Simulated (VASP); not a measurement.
# CaO (Fm-3m) in VASP: further runs

Aim: see how the results for CaO move with the level of theory and the settings. Levels: PBE, r2SCAN. Tasks: single point.

Program: VASP 6.6.1. These are calculated values, not measurements. Logs are shortened: lines on timing, memory, paths and dates and some standing lists are left out, and cuts for length are marked.

**1. The cell of the first run**

It takes space group Fm-3m (No. 225, cubic). The conventional cell has a = 4.898 Å, b = 4.898 Å, c = 4.898 Å, α = 90.00°, β = 90.00°, γ = 90.00°. Ca (site symmetry m-3m) has 6 O at 2.45 Å within 3.2 Å. Within 3.2 Å of O (site symmetry m-3m) lie 6 Ca at 2.45 Å.

**2. Single point, PBE**

INCAR reads:

```
SYSTEM = CaO
ALGO     = Normal         ! electronic algorithm
EDIFF    = 1E-6           ! SCF threshold, eV
ENCUT    = 600            ! plane-wave cutoff, eV
GGA      = PE             ! functional
GGA_COMPAT= .False.      
ISIF     = 2              ! what is computed and relaxed
ISMEAR   = 0              ! smearing method
LASPH    = .True.         ! aspherical terms in the spheres
LCHARG   = .False.        ! write CHGCAR
LREAL    = .False.        ! projectors in reciprocal space
LWAVE    = .False.        ! write WAVECAR
NBANDS   = 15             ! bands
NELM     = 120            ! most SCF steps
PREC     = Accurate       ! precision mode
SIGMA    = 0.05           ! smearing width, eV
```

KPOINTS reads:

```
k-points
0
Gamma
  8 8 8
  0 0 0
```

POSCAR reads:

```
CaO
1.0
    0.0000000000      2.4489986189      2.4489986189
    2.4489986189      0.0000000000      2.4489986189
    2.4489986189      2.4489986189      0.0000000000
Ca O
1 1
Direct
    0.5000000000      0.5000000000      0.5000000000
    0.0000000000      0.0000000000      0.0000000000
```

Potentials or basis: VASP PAW PBE potentials, release 64 (Ca_sv, O).

Started as:

```console
$ cat potpaw_PBE.64/Ca_sv/POTCAR potpaw_PBE.64/O/POTCAR > POTCAR
$ mpirun -np 1 vasp_std > vasp.out
```

OUTCAR:

```text
SYSTEM = CaO
   EDIFF = 1E-6
   ENCUT = 600
   GGA = PE
   ISIF = 2
   ISMEAR = 0
   LASPH = .True.
   LREAL = .False.
   NELM = 120
   PREC = Accurate

 ion  position               nearest neighbor table
   1  0.500  0.500  0.500-   2 2.45   2 2.45   2 2.45   2 2.45   2 2.45   2 2.45
   2  0.000  0.000  0.000-   1 2.45   1 2.45   1 2.45   1 2.45   1 2.45   1 2.45

  LATTYP: Found a face centered cubic cell.
 ALAT       =     4.8979972378

  Lattice vectors:

 A1 = (   0.0000000000,   2.4489986189,   2.4489986189)
 A2 = (   2.4489986189,   0.0000000000,   2.4489986189)
 A3 = (   2.4489986189,   2.4489986189,   0.0000000000)

Analysis of symmetry for initial positions (statically):
=====================================================================
 Subroutine PRICEL returns:
 Original cell was already a primitive cell.

 Routine SETGRP: Setting up the symmetry group for a
 face centered cubic supercell.

 Subroutine GETGRP returns: Found 48 space group operations
 (whereof 48 operations were pure point group operations)
 out of a pool of 48 trial point group operations.

The static configuration has the point symmetry O_h .

Analysis of symmetry for dynamics (positions and initial velocities):
=====================================================================
 Subroutine PRICEL returns:
 Original cell was already a primitive cell.

 Routine SETGRP: Setting up the symmetry group for a
 face centered cubic supercell.

 Subroutine GETGRP returns: Found 48 space group operations
 (whereof 48 operations were pure point group operations)
 out of a pool of 48 trial point group operations.

The dynamic configuration has the point symmetry O_h .

 Subroutine INISYM returns: Found 48 space group operations
 (whereof 48 operations are pure point group operations),
 and found     1 'primitive' translations

----------------------------------------------------------------------------------------

                                     Primitive cell

  volume of cell :      29.3762

  direct lattice vectors                    reciprocal lattice vectors
     0.000000000  2.448998619  2.448998619    -0.204165080  0.204165080  0.204165080
     2.448998619  0.000000000  2.448998619     0.204165080 -0.204165080  0.204165080
     2.448998619  2.448998619  0.000000000     0.204165080  0.204165080 -0.204165080

  length of vectors
     3.463407061  3.463407061  3.463407061     0.353624292  0.353624292  0.353624292

  position of ions in fractional coordinates (direct lattice)
     0.500000000  0.500000000  0.500000000
     0.000000000  0.000000000  0.000000000

  ion indices of the primitive-cell ions
   primitive index   ion index
                 1           1
                 2           2

----------------------------------------------------------------------------------------

 KPOINTS: k-points

Automatic generation of k-mesh.
 Grid dimensions read from file:
 generate k-points for:    8    8    8

 Generating k-lattice:

  Cartesian coordinates                     Fractional coordinates (reciprocal lattice)
    -0.025520635  0.025520635  0.025520635     0.125000000  0.000000000  0.000000000
     0.025520635 -0.025520635  0.025520635     0.000000000  0.125000000  0.000000000
     0.025520635  0.025520635 -0.025520635     0.000000000  0.000000000  0.125000000

  Length of vectors
     0.044203037  0.044203037  0.044203037

  Shift w.r.t. Gamma in fractional coordinates (k-lattice)
     0.000000000  0.000000000  0.000000000

 Subroutine IBZKPT returns following result:
 ===========================================

 Found     29 irreducible k-points:

 Following reciprocal coordinates:
            Coordinates               Weight
  0.000000  0.000000  0.000000      1.000000
  0.125000  0.000000  0.000000      8.000000
  0.250000  0.000000  0.000000      8.000000
  0.375000  0.000000  0.000000      8.000000
  0.500000  0.000000  0.000000      4.000000
  0.125000  0.125000  0.000000      6.000000
[... 16 lines left out ...]
  0.500000  0.250000  0.125000     48.000000
 -0.375000  0.250000  0.125000     24.000000
 [... further k-points ...]
   k-points           NKPTS =     29   k-points in BZ     NKDIM =     29   number of bands    NBANDS=     15
   number of dos      NEDOS =    301   number of ions     NIONS =      2
   total plane-waves  NPLWV =  21952
   dimension x,y,z NGX =    28 NGY =   28 NGZ =   28
   dimension x,y,z NGXF=    56 NGYF=   56 NGZF=   56
   ions per type =               1   1
   NGX,Y,Z   is equivalent  to a cutoff of  13.44, 13.44, 13.44 a.u.
   NGXF,Y,Z  is equivalent  to a cutoff of  26.88, 26.88, 26.88 a.u.
 SYSTEM =  CaO
   PREC   = accura    normal or accurate (medium, high low for compatibility)
   ISTART =      0    job   : 0-new  1-cont  2-samecut
   ICHARG =      2    charge: 1-file 2-atom 10-const
   ISPIN  =      1    spin polarized calculation?
   LNONCOLLINEAR =      F non collinear calculations
   LSORBIT =      F    spin-orbit coupling
   LASPH  =      T    aspherical Exc in radial PAW
   ENCUT  =  600.0 eV  44.10 Ry    6.64 a.u.   6.92  6.92  6.92*2*pi/ulx,y,z
   NELM   =    120;   NELMIN=  2; NELMDL= -5     # of ELM steps
   EDIFF  = 0.1E-05   stopping-criterion for ELM
   LREAL  =      F    real-space projection
   EDIFFG = 0.1E-04   stopping-criterion for IOM
   NSW    =      0    number of steps for IOM
   IBRION =     -1    ionic relax: 0-MD 1-quasi-New 2-CG
   NFREE  =      0    steps in history (QN), initial steepest desc. (CG)
   ISIF   =      2    stress and relaxation
   ISYM   =      2    0-nonsym 1-usesym 2-fastsym
   POTIM  = 0.5000    time-step for ionic-motion
   TEBEG  =    0.0;   TEEND  =   0.0 temperature during run
   PSTRESS=    0.0 pullay stress
   NELECT =      16.0000    total number of electrons
   NUPDOWN=      -1.0000    fix difference up-down
   EMIN   =  10.00;   EMAX   =-10.00  energy-range for DOS
   EFERMI =   0.00;   METHOD = LEGACY
   ISMEAR =     0;   SIGMA  =   0.05  broadening in eV -4-tet -1-fermi 0-gaus
   EFERMI_NEDOS =   21; number of points for ismear=-14 and -15
   IALGO  =     38    algorithm
   IMIX   =      4    mixing-type and parameters
     AMIX     =   0.40;   BMIX     =  1.00
     AMIX_MAG =   1.60;   BMIX_MAG =  1.00
  volume/ion in A,a.u.               =      14.69        99.12
  Fermi-wavevector in a.u.,A,eV,Ry     =   1.336953  2.526476 24.319659  1.787445
  Thomas-Fermi vector in A             =   2.465540
   LORBIT       =      0    0 simple, 1 ext, 2 COOP (PROOUT), +10 PAW based schemes
   GGA     = PE    functional components
   LHFCALC =     F    Hartree Fock is set to
   AEXX    =    0.0000 exact exchange contribution
   IVDW    =     0    specifies the selected vdW correction
   LEPSILON=     F    determine dielectric tensor
   LRPA    =     F    only Hartree local field effects (RPA)
 non-spin polarized calculation
 Gauss-broadening in eV      SIGMA  =   0.05
  energy-cutoff  :      600.00
  volume of cell :       29.38
 maximum number of plane-waves:       995
   NGX = 13   NGY = 13   NGZ = 13

 number of electron      16.0000005 magnetization

 Free energy of the ion-electron system (eV)
  ---------------------------------------------------
  ext. energy  EPLUGINS =         0.00000000
  ---------------------------------------------------
  free energy    TOTEN  =       -12.79696576 eV

  energy without entropy =      -12.79696576  energy(sigma->0) =      -12.79696576

 E-fermi :   2.3363     XC(G=0): -10.2026

 val. band max:        2.0381383669   @ k =   0.0000   0.0000   0.0000
 cond. band min:       5.6824261553   @ k =   0.5000   0.5000   0.0000
 fundamental gap:      3.6442877884
 Fermi energy:         2.3363126697

 k-point     1 :       0.0000    0.0000    0.0000
  band No.  band energies     occupation
      1     -35.8368      2.00000
      2     -16.6374      2.00000
      3     -16.6374      2.00000
      4     -16.6374      2.00000
      5     -13.3864      2.00000
      6       2.0381      2.00000
      7       2.0381      2.00000
      8       2.0381      2.00000
      9       6.3072      0.00000
     10       8.1195      0.00000
     11       8.1195      0.00000
     12       8.1195      0.00000
     13       9.5270      0.00000
     14       9.5270      0.00000
     15      16.7549      0.00000

 k-point     2 :       0.1250    0.0000    0.0000
  band No.  band energies     occupation
      1     -35.8252      2.00000
      2     -16.7956      2.00000
      3     -16.6443      2.00000
      4     -16.6443      2.00000
      5     -13.2156      2.00000
      6       1.5202      2.00000
      7       1.8479      2.00000
      8       1.8479      2.00000
      9       6.9807      0.00000
     10       8.0763      0.00000
     11       8.3652      0.00000
     12       8.3652      0.00000
     13       9.8607      0.00000
     14       9.8607      0.00000
     15      17.2661      0.00000

 k-point     3 :       0.2500    0.0000    0.0000
  band No.  band energies     occupation
      1     -35.7972      2.00000
      2     -17.1280      2.00000
      3     -16.6608      2.00000
      4     -16.6608      2.00000
      5     -12.8510      2.00000
      6       0.5685      2.00000
      7       1.4379      2.00000
      8       1.4379      2.00000
      9       8.1037      0.00000
     10       8.4279      0.00000
     11       9.0082      0.00000
     12       9.0082      0.00000
     13      10.6679      0.00000
     14      10.6679      0.00000
     15      17.3846      0.00000

 k-point     4 :       0.3750    0.0000    0.0000
  band No.  band energies     occupation
      1     -35.7689      2.00000
      2     -17.4140      2.00000
      3     -16.6772      2.00000
      4     -16.6772      2.00000
      5     -12.5303      2.00000
      6      -0.1887      2.00000
      7       1.0793      2.00000
      8       1.0793      2.00000
      9       8.5281      0.00000
     10       9.6444      0.00000
     11       9.7451      0.00000
     12       9.7451      0.00000
     13      11.5527      0.00000
     14      11.5527      0.00000
     15      16.1367      0.00000
[... 307 lines left out ...]
 k-point    22 :       0.3750    0.2500    0.1250
  band No.  band energies     occupation
      1     -35.7767      2.00000
      2     -17.1615      2.00000
      3     -16.7681      2.00000
      4     -16.6906      2.00000
      5     -12.8052      2.00000
      6       0.3082      2.00000
      7       1.3213      2.00000
      8       1.5397      2.00000
      9       7.3122      0.00000
     10       8.7183      0.00000
     11       9.6485      0.00000
     12       9.9251      0.00000
     13      10.6581      0.00000
     14      11.7386      0.00000
     15      17.8053      0.00000

 k-point    23 :       0.5000    0.2500    0.1250
  band No.  band energies     occupation
      1     -35.7543      2.00000
      2     -17.2880      2.00000
      3     -16.8215      2.00000
      4     -16.7210      2.00000
      5     -12.6773      2.00000
      6       0.1267      2.00000
      7       1.0470      2.00000
      8       1.2340      2.00000
      9       7.7694      0.00000
     10       9.1960      0.00000
     11      10.1883      0.00000
     12      10.2347      0.00000
     13      11.5235      0.00000
     14      12.6181      0.00000
     15      16.1143      0.00000

 k-point    24 :      -0.3750    0.2500    0.1250
  band No.  band energies     occupation
      1     -35.7450      2.00000
      2     -17.3396      2.00000
      3     -16.8343      2.00000
      4     -16.7414      2.00000
      5     -12.6275      2.00000
      6       0.0751      2.00000
      7       0.9649      2.00000
      8       1.0593      2.00000
      9       8.5624      0.00000
     10       8.6383      0.00000
     11      10.4631      0.00000
     12      10.5534      0.00000
     13      11.7980      0.00000
     14      13.4121      0.00000
     15      15.1358      0.00000

 [... further k-points ...]

------------------------ aborting loop because EDIFF is reached ----------------------------------------

  FORCE on cell =-STRESS in cart. coord.  units (eV):
  Direction    XX          YY          ZZ          XY          YZ          ZX
  --------------------------------------------------------------------------------------
  -------------------------------------------------------------------------------------
  Total       -0.6685203     -0.6685203     -0.6685203     -0.0000000     -0.0000000      0.0000000
  in kB      -36.4610845    -36.4610845    -36.4610845     -0.0000000     -0.0000000      0.0000000
  external PRESSURE =     -36.4610845 kB  Pullay stress =       0.0000000 kB

 VOLUME and BASIS-vectors are now :
 -----------------------------------------------------------------------------
  energy-cutoff  :      600.00
  volume of cell :       29.38
      direct lattice vectors                 reciprocal lattice vectors
     0.000000000  2.448998619  2.448998619    -0.204165080  0.204165080  0.204165080
     2.448998619  0.000000000  2.448998619     0.204165080 -0.204165080  0.204165080
     2.448998619  2.448998619  0.000000000     0.204165080  0.204165080 -0.204165080

 POSITION                                       TOTAL-FORCE (eV/Angst)
 -----------------------------------------------------------------------------------
      2.44900      2.44900      2.44900        -0.000000     -0.000000     -0.000000
      0.00000      0.00000      0.00000         0.000000      0.000000      0.000000
 -----------------------------------------------------------------------------------
    total drift:                                0.000000      0.000000      0.000000

  FREE ENERGIE OF THE ION-ELECTRON SYSTEM (eV)
  ---------------------------------------------------
  free  energy   TOTEN  =       -12.7969657594 eV

  energy  without entropy=      -12.7969657594  energy(sigma->0) =      -12.79696576
```

Run time: 23 s. Hardware: 1 thread of Intel Xeon 8481C, shared host; peak memory 0.16 GiB.

What came out:

| Item | Value |
| --- | --- |
| Free energy | -12.7970 eV |
| Pressure | -3.6 GPa |
| Band gap on the k mesh | 3.64 eV (least direct gap 4.03 eV) |

Levels at points of the mesh, in eV from the valence-band top:
```csv
k point,band 6,band 7,band 8,band 9,band 10,band 11
"(0.00, 0.00, 0.00)",0.00,0.00,0.00,4.27,6.08,6.08
"(0.50, 0.00, 0.00)",-2.51,-1.10,-1.10,6.78,8.05,8.05
"(0.50, 0.50, 0.00)",-1.32,-0.38,-0.38,3.64,7.63,8.57
```

Caveat: the cell stands under tension.

**3. Single point, r2SCAN (14.05 Å³/atom)**

This run uses another cell than the first one, of 14.05 Å³/atom.

POSCAR reads:

```
CaO
1.0
    0.0000000000      2.4130877409      2.4130877409
    2.4130877409      0.0000000000      2.4130877409
    2.4130877409      2.4130877409      0.0000000000
Ca O
1 1
Direct
    0.5000000000      0.5000000000      0.5000000000
    0.0000000000      0.0000000000      0.0000000000
```

INCAR.step1 reads:

```
ALGO = Normal ; EDIFF = 1E-5
ENCUT = 660 ; GGA = PE
GGA_COMPAT = False ; ISMEAR = 0
LASPH = True ; LCHARG = False
LREAL = False ; LWAVE = True
NBANDS = 15 ; NELM = 120
PREC = Accurate ; SIGMA = 0.05
```

INCAR.step2 reads:

```
ALGO = Normal ; EDIFF = 1E-6
ENCUT = 660 ; GGA_COMPAT = False
ISIF = 2 ; ISMEAR = 0
ISTART = 1 ; LASPH = True
LCHARG = False ; LMIXTAU = True
LREAL = False ; LWAVE = False
METAGGA = R2SCAN ; NBANDS = 15
NELM = 120 ; PREC = Accurate
SIGMA = 0.05
```

KPOINTS reads:

```
k-points
0
Gamma
  8 8 8
```

Potentials or basis: VASP PAW PBE potentials, release 64 (Ca_sv, O).

Started as:

```console
$ cat potpaw_PBE.64/Ca_sv/POTCAR potpaw_PBE.64/O/POTCAR > POTCAR
$ cp INCAR.step1 INCAR
$ mpirun -np 1 vasp_std > vasp.out
$ cp INCAR.step2 INCAR
$ mpirun -np 1 vasp_std > vasp.out
```

It took 1.9 min on 1 thread of Intel Xeon 8481C, shared host; peak memory 0.18 GiB.

Results (log left out):

```yaml
Free_energy: -19.4587 eV
Pressure: -1.4 GPa
Band_gap_on_the_k_mesh: 4.19 eV (least direct gap 4.57 eV)
```

Levels at points of the mesh, in eV from the valence-band top:
```tsv
k point	band 4	band 5	band 6	band 7	band 8	band 9	band 10	band 11	band 12	band 13
(0.00, 0.00, 0.00)	-19.01	-16.45	0.00	0.00	0.00	5.33	6.82	6.82	6.82	8.40
(0.50, 0.00, 0.00)	-19.06	-15.23	-2.58	-1.17	-1.17	7.64	8.98	8.98	9.12	11.09
(0.50, 0.50, 0.00)	-19.22	-16.23	-1.30	-0.38	-0.38	4.19	8.67	9.56	10.15	10.15
```

Caveat: the PAW data sets were made with another functional, which shifts forces and pressure a little. A k mesh can miss the band edges.
